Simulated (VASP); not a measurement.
# Cr (Fm-3m) in VASP: single point with revPBE

Aim: the single point of Cr with revPBE.

Everything below comes from runs of VASP 6.6.1. Logs are shortened: lines on timing, memory, paths and dates and some standing lists are left out, and cuts for length are marked.

## Step 1: The cell of the first run

The structure is cubic, space group Fm-3m (No. 225). Conventional cell: a = 3.643 Å, b = 3.643 Å, c = 3.643 Å, α = 90.00°, β = 90.00°, γ = 90.00°. Cr (site symmetry m-3m) has 12 Cr at 2.58 Å within 3.4 Å.

## Step 2: Single point, revPBE

Input file INCAR:

```
  PREC = Accurate
  ENCUT = 520
  EDIFF = 1E-6
  ISMEAR = -1
  SIGMA = 0.1
  LREAL = False
  LASPH = True
  NELM = 100
  ALGO = Normal
  ISIF = 2
  LWAVE = False
  LCHARG = False
  GGA = RE
  NBANDS = 12
```

Input file KPOINTS:

```
regular mesh
0
Gamma
  17 17 17
```

Input file POSCAR:

```
Cr
1.0
    0.0000000000      1.8215751508      1.8215751508
    1.8215751508      0.0000000000      1.8215751508
    1.8215751508      1.8215751508      0.0000000000
Cr
1
Direct
    0.0000000000      0.0000000000      0.0000000000
```

Potentials or basis: VASP PAW PBE potentials, release 64 (Cr_pv).

On the command line:

```bash
> cat potpaw_PBE.64/Cr_pv/POTCAR > POTCAR
> mpirun -np 1 vasp_std > vasp.out
```

OUTCAR:

```text
PREC = Accurate
   ENCUT = 520
   EDIFF = 1E-6
   ISMEAR = -1
   LREAL = False
   LASPH = True
   NELM = 100
   ISIF = 2
   GGA = RE

 ion  position               nearest neighbor table
   1  0.000  0.000  0.000-

  LATTYP: Found a face centered cubic cell.
 ALAT       =     3.6431503016

  Lattice vectors:

 A1 = (   0.0000000000,   1.8215751508,   1.8215751508)
 A2 = (   1.8215751508,   0.0000000000,   1.8215751508)
 A3 = (   1.8215751508,   1.8215751508,   0.0000000000)

Analysis of symmetry for initial positions (statically):
=====================================================================
 Subroutine PRICEL returns:
 Original cell was already a primitive cell.

 Routine SETGRP: Setting up the symmetry group for a
 face centered cubic supercell.

 Subroutine GETGRP returns: Found 48 space group operations
 (whereof 48 operations were pure point group operations)
 out of a pool of 48 trial point group operations.

The static configuration has the point symmetry O_h .

Analysis of symmetry for dynamics (positions and initial velocities):
=====================================================================
 Subroutine PRICEL returns:
 Original cell was already a primitive cell.

 Routine SETGRP: Setting up the symmetry group for a
 face centered cubic supercell.

 Subroutine GETGRP returns: Found 48 space group operations
 (whereof 48 operations were pure point group operations)
 out of a pool of 48 trial point group operations.

The dynamic configuration has the point symmetry O_h .

 Subroutine INISYM returns: Found 48 space group operations
 (whereof 48 operations are pure point group operations),
 and found     1 'primitive' translations

----------------------------------------------------------------------------------------

                                     Primitive cell

  volume of cell :      12.0885

  direct lattice vectors                    reciprocal lattice vectors
     0.000000000  1.821575151  1.821575151    -0.274487715  0.274487715  0.274487715
     1.821575151  0.000000000  1.821575151     0.274487715 -0.274487715  0.274487715
     1.821575151  1.821575151  0.000000000     0.274487715  0.274487715 -0.274487715

  length of vectors
     2.576096283  2.576096283  2.576096283     0.475426668  0.475426668  0.475426668

  position of ions in fractional coordinates (direct lattice)
     0.000000000  0.000000000  0.000000000

  ion indices of the primitive-cell ions
   primitive index   ion index
                 1           1

----------------------------------------------------------------------------------------

 KPOINTS: regular mesh

Automatic generation of k-mesh.
 Grid dimensions read from file:
 generate k-points for:   17   17   17

 Generating k-lattice:

  Cartesian coordinates                     Fractional coordinates (reciprocal lattice)
    -0.016146336  0.016146336  0.016146336     0.058823529  0.000000000  0.000000000
     0.016146336 -0.016146336  0.016146336     0.000000000  0.058823529  0.000000000
     0.016146336  0.016146336 -0.016146336     0.000000000  0.000000000  0.058823529

  Length of vectors
     0.027966275  0.027966275  0.027966275

  Shift w.r.t. Gamma in fractional coordinates (k-lattice)
     0.000000000  0.000000000  0.000000000

 Subroutine IBZKPT returns following result:
 ===========================================

 Found    165 irreducible k-points:

 Following reciprocal coordinates:
            Coordinates               Weight
  0.000000  0.000000  0.000000      1.000000
  0.058824  0.000000  0.000000      8.000000
  0.117647  0.000000  0.000000      8.000000
  0.176471  0.000000  0.000000      8.000000
  0.235294  0.000000  0.000000      8.000000
  0.294118  0.000000  0.000000      8.000000
[... 16 lines left out ...]
 -0.176471  0.058824  0.000000     24.000000
 -0.117647  0.058824  0.000000     24.000000
 [... further k-points ...]
   k-points           NKPTS =    165   k-points in BZ     NKDIM =    165   number of bands    NBANDS=     12
   number of dos      NEDOS =    301   number of ions     NIONS =      1
   total plane-waves  NPLWV =   8000
   dimension x,y,z NGX =    20 NGY =   20 NGZ =   20
   dimension x,y,z NGXF=    40 NGYF=   40 NGZF=   40
   ions per type =               1
   NGX,Y,Z   is equivalent  to a cutoff of  12.91, 12.91, 12.91 a.u.
   NGXF,Y,Z  is equivalent  to a cutoff of  25.81, 25.81, 25.81 a.u.
 SYSTEM =  unknown system
   PREC   = accura    normal or accurate (medium, high low for compatibility)
   ISTART =      0    job   : 0-new  1-cont  2-samecut
   ICHARG =      2    charge: 1-file 2-atom 10-const
   ISPIN  =      1    spin polarized calculation?
   LNONCOLLINEAR =      F non collinear calculations
   LSORBIT =      F    spin-orbit coupling
   LASPH  =      T    aspherical Exc in radial PAW
   ENCUT  =  520.0 eV  38.22 Ry    6.18 a.u.   4.79  4.79  4.79*2*pi/ulx,y,z
   NELM   =    100;   NELMIN=  2; NELMDL= -5     # of ELM steps
   EDIFF  = 0.1E-05   stopping-criterion for ELM
   LREAL  =      F    real-space projection
   EDIFFG = 0.1E-04   stopping-criterion for IOM
   NSW    =      0    number of steps for IOM
   IBRION =     -1    ionic relax: 0-MD 1-quasi-New 2-CG
   NFREE  =      0    steps in history (QN), initial steepest desc. (CG)
   ISIF   =      2    stress and relaxation
   ISYM   =      2    0-nonsym 1-usesym 2-fastsym
   POTIM  = 0.5000    time-step for ionic-motion
   TEBEG  =    0.0;   TEEND  =   0.0 temperature during run
   PSTRESS=    0.0 pullay stress
   NELECT =      12.0000    total number of electrons
   NUPDOWN=      -1.0000    fix difference up-down
   EMIN   =  10.00;   EMAX   =-10.00  energy-range for DOS
   EFERMI =   0.00;   METHOD = LEGACY
   ISMEAR =    -1;   SIGMA  =   0.10  broadening in eV -4-tet -1-fermi 0-gaus
   EFERMI_NEDOS =   21; number of points for ismear=-14 and -15
   IALGO  =     38    algorithm
   IMIX   =      4    mixing-type and parameters
     AMIX     =   0.40;   BMIX     =  1.00
     AMIX_MAG =   1.60;   BMIX_MAG =  1.00
  volume/ion in A,a.u.               =      12.09        81.58
  Fermi-wavevector in a.u.,A,eV,Ry     =   1.633095  3.086102 36.286735  2.667000
  Thomas-Fermi vector in A             =   2.724957
   LORBIT       =      0    0 simple, 1 ext, 2 COOP (PROOUT), +10 PAW based schemes
   GGA     = RE    functional components
   LHFCALC =     F    Hartree Fock is set to
   AEXX    =    0.0000 exact exchange contribution
   IVDW    =     0    specifies the selected vdW correction
   LEPSILON=     F    determine dielectric tensor
   LRPA    =     F    only Hartree local field effects (RPA)
 non-spin polarized calculation
  energy-cutoff  :      520.00
  volume of cell :       12.09
 maximum number of plane-waves:       334
   NGX =  9   NGY =  9   NGZ =  9

 number of electron      12.0000005 magnetization

 Free energy of the ion-electron system (eV)
  ---------------------------------------------------
  ext. energy  EPLUGINS =         0.00000000
  ---------------------------------------------------
  free energy    TOTEN  =        -8.74410929 eV

  energy without entropy =       -8.68437948  energy(sigma->0) =       -8.71424439

 E-fermi :  10.1955     XC(G=0): -13.3117

 val. band max:       10.1810514421   @ k =   0.2941   0.2353   0.0000
 cond. band min:      10.1955327343   @ k =  -0.3529   0.1765   0.0588
 fundamental gap:      0.0144812922
 Fermi energy:        10.1955034532

 k-point     1 :       0.0000    0.0000    0.0000
  band No.  band energies     occupation
      1     -32.2708      2.00000
      2     -32.2708      2.00000
      3     -32.2708      2.00000
      4       2.7304      2.00000
      5       9.7669      1.97286
      6       9.7669      1.97286
      7       9.7669      1.97286
      8      11.4887      0.00000
      9      11.4887      0.00000
     10      17.7214      0.00000
     11      29.8494      0.00000
     12      35.3782      0.00000

 k-point     2 :       0.0588    0.0000    0.0000
  band No.  band energies     occupation
      1     -32.2985      2.00000
      2     -32.2743      2.00000
      3     -32.2743      2.00000
      4       2.8687      2.00000
      5       9.7014      1.98581
      6       9.8125      1.95749
      7       9.8125      1.95749
      8      11.4631      0.00001
      9      11.4631      0.00001
     10      17.7214      0.00000
     11      29.8910      0.00000
     12      34.1486      0.00000

 k-point     3 :       0.1176    0.0000    0.0000
  band No.  band energies     occupation
      1     -32.3774      2.00000
      2     -32.2843      2.00000
      3     -32.2843      2.00000
      4       3.2720      2.00000
      5       9.5268      1.99751
      6       9.9287      1.87020
      7       9.9287      1.87020
      8      11.4098      0.00001
      9      11.4098      0.00001
     10      17.7212      0.00000
     11      29.7718      0.00000
     12      32.1859      0.00000
[... 286 lines left out ...]
 k-point    23 :      -0.1765    0.0588    0.0000
  band No.  band energies     occupation
      1     -32.5479      2.00000
      2     -32.3310      2.00000
      3     -32.2975      2.00000
      4       4.2593      2.00000
      5       9.1672      1.99993
      6      10.0736      1.54371
      7      10.1380      1.27999
      8      11.1911      0.00009
      9      11.6662      0.00000
     10      17.7206      0.00000
     11      27.9594      0.00000
     12      30.6214      0.00000

 k-point    24 :      -0.1176    0.0588    0.0000
  band No.  band energies     occupation
      1     -32.4250      2.00000
      2     -32.3099      2.00000
      3     -32.2835      2.00000
      4       3.5752      2.00000
      5       9.3843      1.99940
      6      10.0165      1.71376
      7      10.0183      1.70933
      8      11.2275      0.00007
      9      11.5410      0.00000
     10      17.7210      0.00000
     11      29.5914      0.00000
     12      31.3443      0.00000

 [... further k-points ...]

------------------------ aborting loop because EDIFF is reached ----------------------------------------

  FORCE on cell =-STRESS in cart. coord.  units (eV):
  Direction    XX          YY          ZZ          XY          YZ          ZX
  --------------------------------------------------------------------------------------
  -------------------------------------------------------------------------------------
  Total       -0.0346649     -0.0346649     -0.0346649     -0.0000000     -0.0000000     -0.0000000
  in kB       -4.5944012     -4.5944012     -4.5944012     -0.0000000     -0.0000000     -0.0000000
  external PRESSURE =      -4.5944012 kB  Pullay stress =       0.0000000 kB

 VOLUME and BASIS-vectors are now :
 -----------------------------------------------------------------------------
  energy-cutoff  :      520.00
  volume of cell :       12.09
      direct lattice vectors                 reciprocal lattice vectors
     0.000000000  1.821575151  1.821575151    -0.274487715  0.274487715  0.274487715
     1.821575151  0.000000000  1.821575151     0.274487715 -0.274487715  0.274487715
     1.821575151  1.821575151  0.000000000     0.274487715  0.274487715 -0.274487715

 POSITION                                       TOTAL-FORCE (eV/Angst)
 -----------------------------------------------------------------------------------
      0.00000      0.00000      0.00000         0.000000      0.000000      0.000000
 -----------------------------------------------------------------------------------
    total drift:                                0.000000     -0.000000      0.000000

  FREE ENERGIE OF THE ION-ELECTRON SYSTEM (eV)
  ---------------------------------------------------
  free  energy   TOTEN  =        -8.7441092898 eV

  energy  without entropy=       -8.6843794824  energy(sigma->0) =       -8.71424439
```

Run time: 17 s. Hardware: 1 thread of Intel Xeon 6975P-C, shared host; peak memory 0.14 GiB.

What came out:

| Quantity | Value |
| --- | --- |
| Free energy | -8.7441 eV |
| Pressure | -0.5 GPa |
| Band gap on the k mesh | zero (band 6 reaches 12.62 eV, above the bottom of band 7 at 9.77 eV) |

Caveat: the PAW data sets were made with another functional, which shifts forces and pressure a little; the run has no spin polarisation. Spin polarisation is off, so any magnetic state and its effect on volume and gap are missing.
